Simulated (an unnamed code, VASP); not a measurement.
# One calculation of SnO2, two programs

File INCAR:

```
PREC = Accurate
ENCUT = 600
EDIFF = 1E-6
ISMEAR = -1
SIGMA = 0.05
LREAL = False
LASPH = True
NELM = 80
ALGO = Normal
ISIF = 3
LWAVE = False
LCHARG = False
GGA = RP
IBRION = 2
NSW = 60
EDIFFG = -0.01
```

KPOINTS

```
regular mesh
0
Gamma
  10 10 10
```

Contents of POSCAR:

```
SnO2
1.0
    1.6170930752      0.9336291223      4.8005925840
   -1.6170930752      0.9336291223      4.8005925840
    0.0000000000     -1.8672582446      4.8005925840
Sn O
1 2
Direct
    0.5000000000      0.5000000000      0.5000000000
    0.7628300000      0.7628300000      0.7628300000
    0.2371700000      0.2371700000      0.2371700000
```

input.yaml

```yaml
crystal:
  lattice:
    - [1.6170930752, 0.9336291223, 4.800592584]
    - [-1.6170930752, 0.9336291223, 4.800592584]
    - [0.0, -1.8672582446, 4.800592584]
  atoms:
    - { symbol: Sn, position: [0.5, 0.5, 0.5] }
    - { symbol: O, position: [0.76283, 0.76283, 0.76283] }
    - { symbol: O, position: [0.23717, 0.23717, 0.23717] }
hamiltonian:
  xc: rpbe
  pseudopotentials: { kind: paw }
kpoints:
  mp_grid: { grid: [10, 10, 10] }
scf:
  occupations: { method: fermi_dirac, width: 0.05 }
output:
  forces: true
  stress: true
  eigenvalues: true
relax:
  f_tol: 0.01
  max_steps: 40
  cell: { stress_tol: 0.05 }
```

Alike in both runs: task relaxation of cell and atoms; functional RPBE; k mesh 10 × 10 × 10; occupations fermi-dirac, width 0.05 eV; no spin polarisation.

|  | VASP | unnamed code |
| --- | --- | --- |
| version | VASP 6.6.1 | unnamed code |
| potentials or method | VASP PAW PBE potentials, release 64 (Sn_d, O) | unnamed-code PAW |
| plane-wave cutoff (eV) | 600 | 420 |
| valence electrons in the cell | 26 | 26 |

VASP gave:

* gap on the k mesh at the Fermi level, each at its own relaxed structure (eV): 2.17
* relaxed volume (Å³/atom): 16.57
* relaxed cell length with the largest relative difference (Å): 5.735

What did the unnamed code give for the same quantities?

gap on the k mesh at the Fermi level, each at its own relaxed structure (eV): 2.30; relaxed volume (Å³/atom): 17.43; relaxed cell length with the largest relative difference (Å): 6.017.

VASP's potentials were made for PBE, not for RPBE. One of these differences is far larger than is usual between the two programs; its cause wasn't traced.

Noted on the unnamed code's run: the volume moved by over 15 %; the plane-wave basis is chosen anew once the cell has moved, so the energies of steps on either side of that aren't comparable.

Cost of the runs:

|  | VASP | unnamed code |
| --- | --- | --- |
| wall time | not given | 81 s |
| run on | 1 core | 2 threads |
| processor | Intel Xeon 6975P-C (Granite Rapids) | Arm Neoverse V1 |
| launch command | `mpirun -np 1 vasp_std > vasp.out` | `dft run input.yaml --threads 2 --pin off --max-ram 5632MiB --backend cpu --events-out ev --progress --plain --runs-dir out` |

Each run was timed once on a shared host, so it is rough. The unnamed code's time covers its whole relaxation, of 27 steps. The unnamed code was a development build. These times show the scale of the cost.
